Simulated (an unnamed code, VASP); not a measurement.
**RbAgBr2 in VASP and in the unnamed code**

The input POSCAR:

```
RbAgBr2
1.0
    2.2206807648      1.2821106373      7.3199795360
   -2.2206807648      1.2821106373      7.3199795360
    0.0000000000     -2.5642212746      7.3199795360
Rb Ag Br
1 1 2
Direct
    1.0000000000      0.0000000000      0.0000000000
    0.5000000000      0.5000000000      0.5000000000
    0.2335097426      0.2335097426      0.2335097426
    0.7664902574      0.7664902574      0.7664902574
```

Contents of INCAR.step1:

```
ALGO = Normal
EDIFF = 1E-4
ENCUT = 520
GGA = PE
ISMEAR = 0
LASPH = True
LCHARG = False
LREAL = False
LWAVE = True
NBANDS = 25
NELM = 60
PREC = Accurate
SIGMA = 0.01
```

INCAR.step2

```
ALGO = Normal
EDIFF = 1E-6
ENCUT = 520
ISIF = 2
ISMEAR = 0
ISTART = 1
LASPH = True
LCHARG = True
LELF = True
LMIXTAU = True
LREAL = False
LVHAR = True
LWAVE = False
METAGGA = R2SCAN
NBANDS = 25
NELM = 60
PREC = Accurate
SIGMA = 0.01
```

KPOINTS

```
k-points
0
Gamma
  6 6 6
```

Input for the unnamed code:

```yaml
crystal:
  lattice:
    - [2.2206807648, 1.2821106373, 7.319979536]
    - [-2.2206807648, 1.2821106373, 7.319979536]
    - [0.0, -2.5642212746, 7.319979536]
  atoms:
    - { symbol: Rb, position: [1.0, 0.0, 0.0] }
    - { symbol: Ag, position: [0.5, 0.5, 0.5] }
    - { symbol: Br, position: [0.2335097426, 0.2335097426, 0.2335097426] }
    - { symbol: Br, position: [0.7664902574, 0.7664902574, 0.7664902574] }
kpoints:
  mp_grid: { grid: [6, 6, 6] }
  band_path:
    path:
      - [0.0, 0.0, 0.0]
      - [0.5, 0.5, 0.5]
      - [0.8128811341, 0.1871188659, 0.5]
      - [0.5, -0.1871188659, 0.1871188659]
      - [0.5, 0.0, 0.0]
      - [0.3435594329, -0.3435594329, 0.0]
      - [0.6564405671, 0.0, 0.3435594329]
      - [0.5, 0.0, 0.5]
    npoints: 1
hamiltonian:
  xc: r2scan
scf:
  occupations: { method: fixed }
  n_extra_bands: 5
output:
  forces: true
  stress: true
  eigenvalues: true
```

Alike in both runs: task single point; functional r2SCAN; k mesh 6 × 6 × 6; no spin polarisation.

```csv
,VASP,unnamed code
version,VASP 6.6.1,unnamed code
potentials or method,"VASP PAW PBE potentials, release 64 (Rb_sv, Ag, Br)","plane waves, PAW"
plane-wave cutoff (eV),520,500
occupations,"gaussian, width 0.01 eV",fixed
valence electrons in the cell,34,42
```

```csv
,VASP,unnamed code,unnamed code less VASP
gap on the k mesh at the Fermi level (eV),2.71,2.75,+0.037
pressure (GPa),0.0,0.0,+0.01
```

VASP's potentials were made for PBE, not for r2SCAN. VASP's potentials hold 34 valence electrons a cell and the unnamed code's 42, so a difference there can come from the potentials and not from the codes.

Run times:

|  | VASP | unnamed code |
| --- | --- | --- |
| wall time | not given | 9.7 s |
| run on | 1 core | 2 threads |
| processor | virtual AMD Turin | Arm Neoverse V1 |
| launch command | `mpirun -np 1 vasp_std > vasp.out` | `dft run input.yaml --threads 2 --pin off --max-ram 2764MiB --backend cpu --events-out ev --progress --plain --runs-dir out` |

Each run was timed once on a host shared with other jobs, which can slow it. A time includes anything else that the run computed. The unnamed code was a development build.
